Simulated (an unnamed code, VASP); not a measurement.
Pt8CO: VASP beside the unnamed code

The input INCAR:

```
PREC = Accurate ; ENCUT = 520
EDIFF = 1E-6 ; ISMEAR = 1
SIGMA = 0.1 ; LREAL = False
LASPH = True ; NELM = 120
ALGO = Normal ; ISIF = 2
LWAVE = False ; LCHARG = False
GGA = PE ; IVDW = 12
NBANDS = 106 ; GGA_COMPAT = False
NELMDL = -8
```

Contents of KPOINTS:

```
Automatic mesh
0
Gamma
  2 2 1
```

POSCAR

```
Pt8CO
1.0
    5.5437171645      0.0000000000      0.0000000000
    0.0000000000      5.5437171645      0.0000000000
    0.0000000000      0.0000000000     22.3800000000
Pt C O
16 2 2
Direct
    0.2500000000      0.2500000000      0.1117068800
    0.7500000000      0.2500000000      0.1117068800
    0.2500000000      0.7500000000      0.1117068800
    0.7500000000      0.7500000000      0.1117068800
    0.0000000000      0.0000000000      0.1992850800
    0.5000000000      0.0000000000      0.1992850800
    0.0000000000      0.5000000000      0.1992850800
    0.5000000000      0.5000000000      0.1992850800
    0.2500682700      0.2499515800      0.2876796700
    0.7500566300      0.2500351600      0.2876615500
    0.2500860300      0.7500460400      0.2876523900
    0.7500717600      0.7499056400      0.2876411000
    0.0004449600      0.0002547600      0.3840205900
    0.5003043600     -0.0000773700      0.3718164500
    0.0001562600      0.5000639400      0.3718173200
    0.5001460300      0.4998173700      0.3840452400
   -0.0011363600     -0.0021246400      0.4658366400
    0.5005436400      0.5012773600      0.4658621600
   -0.0019815100     -0.0038524800      0.5173447400
    0.5009963600      0.5023005200      0.5173719000
```

Input for the unnamed code:

```yaml
crystal:
  lattice:
    - [5.5437171645, 0.0, 0.0]
    - [0.0, 5.5437171645, 0.0]
    - [0.0, 0.0, 22.38]
  atoms:
    - { symbol: Pt, position: [0.25, 0.25, 0.11170688] }
    - { symbol: Pt, position: [0.75, 0.25, 0.11170688] }
    - { symbol: Pt, position: [0.25, 0.75, 0.11170688] }
    - { symbol: Pt, position: [0.75, 0.75, 0.11170688] }
    - { symbol: Pt, position: [0.0, 0.0, 0.19928508] }
    - { symbol: Pt, position: [0.5, 0.0, 0.19928508] }
    - { symbol: Pt, position: [0.0, 0.5, 0.19928508] }
    - { symbol: Pt, position: [0.5, 0.5, 0.19928508] }
    - { symbol: Pt, position: [0.25006827, 0.24995158, 0.28767967] }
    - { symbol: Pt, position: [0.75005663, 0.25003516, 0.28766155] }
    - { symbol: Pt, position: [0.25008603, 0.75004604, 0.28765239] }
    - { symbol: Pt, position: [0.75007176, 0.74990564, 0.2876411] }
    - { symbol: Pt, position: [0.00044496, 0.00025476, 0.38402059] }
    - { symbol: Pt, position: [0.50030436, -7.737e-05, 0.37181645] }
    - { symbol: Pt, position: [0.00015626, 0.50006394, 0.37181732] }
    - { symbol: Pt, position: [0.50014603, 0.49981737, 0.38404524] }
    - { symbol: C, position: [-0.00113636, -0.00212464, 0.46583664] }
    - { symbol: O, position: [-0.00198151, -0.00385248, 0.51734474] }
    - { symbol: C, position: [0.50054364, 0.50127736, 0.46586216] }
    - { symbol: O, position: [0.50099636, 0.50230052, 0.5173719] }
hamiltonian:
  xc: pbe
  dispersion: d3bj
kpoints:
  mp_grid: { grid: [2, 2, 1] }
scf:
  occupations: { method: methfessel_paxton, width: 0.1 }
  max_iter: 140
  lower_state_search: "off"
output:
  forces: true
```

Alike in both runs: task single point; functional PBE; dispersion D3(BJ); k mesh 2 × 2 × 1; occupations methfessel-paxton of order 1, width 0.1 eV; no spin polarisation.

```csv
,VASP,unnamed code
version,VASP 6.6.1,unnamed code
potentials or method,"VASP PAW PBE potentials, release 64 (Pt, C, O)","scalar-relativistic, plane waves, PAW"
plane-wave cutoff (eV),520,420
valence electrons in the cell,180,308
```

VASP gave:

```
rms of the force components (eV/Å) : 0.252
```

What did the unnamed code give for the same quantities?

rms of the force components (eV/Å): 0.191.

One of these differences is far larger than is usual between the two programs; its cause wasn't traced. VASP's potentials hold 180 valence electrons a cell and the unnamed code's 308, so a difference there can come from the potentials and not from the codes.

The k mesh is coarse, so the values compare programs but aren't converged. Neither program's run includes spin-orbit coupling. Noted on VASP's run: the standard files for N, O and F lose accuracy on very short bonds.

Cost of the runs:

- unnamed code: 4.5 s of wall time on 1 NVIDIA H100 GPU, with 2 threads of an AMD EPYC 7R13 (Zen 3).

Each run was timed once on a shared host, so it is rough. A run may also have computed things that aren't shown. The unnamed code was a development build.
